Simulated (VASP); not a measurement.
Ti18Si: single point with PBE+D3(BJ)

The system is Ti18Si, a slab with vacuum.

```
CELL_PARAMETERS angstrom
5.57070 0.00000 0.00000
0.00000 7.78471 0.00000
0.00000 0.00000 21.52001
ATOMIC_POSITIONS crystal
Ti 0.00000 0.50000 0.18587
Ti 0.50000 0.50000 0.18587
Ti 0.25000 0.16667 0.18587
Ti 0.75000 0.16667 0.18587
Ti 0.25000 0.83333 0.18587
Ti 0.75000 0.83333 0.18587
Ti 0.00000 0.00000 0.28877
Ti 0.50000 0.00000 0.28877
Ti 0.25000 0.66726 0.28810
Ti 0.75000 0.66726 0.28810
Ti 0.25000 0.33274 0.28810
Ti 0.75000 0.33274 0.28810
Ti 0.00000 0.50000 0.38852
Ti 0.50000 0.50000 0.38852
Ti 0.25000 0.16670 0.39126
Ti 0.75000 0.16670 0.39126
Ti 0.25000 0.83330 0.39126
Ti 0.75000 0.83330 0.39126
Si 0.50000 0.41670 0.50744
```

| Quantity | Value |
| --- | --- |
| Program | VASP 6.6.1 |
| Task | single point |
| Functional | PBE |
| Dispersion | D3(BJ) |
| Potentials or basis | VASP PAW PBE potentials, release 64 (Ti_sv, Si) |
| Cutoff | 520 eV |
| k mesh | 5 × 4 × 1 |
| Occupations | gaussian, width 0.1 eV |
| Spin | no spin polarisation |

```yaml
Largest_force: 1.878 eV/Å
Band_gap_on_the_k_mesh: zero (bands 110 and 111 overlap by 0.27 eV)
Dispersion_energy_per_atom: -0.424 eV
```

Forces in eV/Å, atoms in the order of the input:
```
Ti   0.000  0.004  0.161
Ti   0.000  0.010  0.223
Ti   0.012 -0.002 -0.041
Ti  -0.012 -0.002 -0.041
Ti  -0.006 -0.019 -0.015
Ti   0.006 -0.019 -0.015
Ti   0.000  0.006 -0.104
Ti   0.000 -0.055 -0.005
Ti  -0.075  0.060 -0.134
Ti   0.075  0.060 -0.134
Ti  -0.044 -0.029 -0.172
Ti   0.044 -0.029 -0.172
Ti   0.000 -0.093  0.734
Ti   0.000 -0.351  0.195
Ti   0.320  0.468  0.491
Ti  -0.320  0.468  0.491
Ti  -0.085 -0.209  0.206
Ti   0.085 -0.209  0.206
Si   0.000 -0.060 -1.877
```

Levels at points of the mesh, in eV from the Fermi level:
| k point | band 108 | band 109 | band 110 | band 111 | band 112 | band 113 |
| --- | --- | --- | --- | --- | --- | --- |
| (0.00, 0.00, 0.00) | -0.17 | -0.07 | -0.06 | -0.05 | 0.05 | 0.11 |
| (0.00, 0.50, 0.00) | -0.08 | -0.03 | 0.22 | 0.23 | 0.26 | 0.30 |

Run time: 45 min on 1 thread of Intel(R) Xeon(R) 6975P-C (Granite Rapids), with other jobs on the host, peak memory 1.2 GiB.
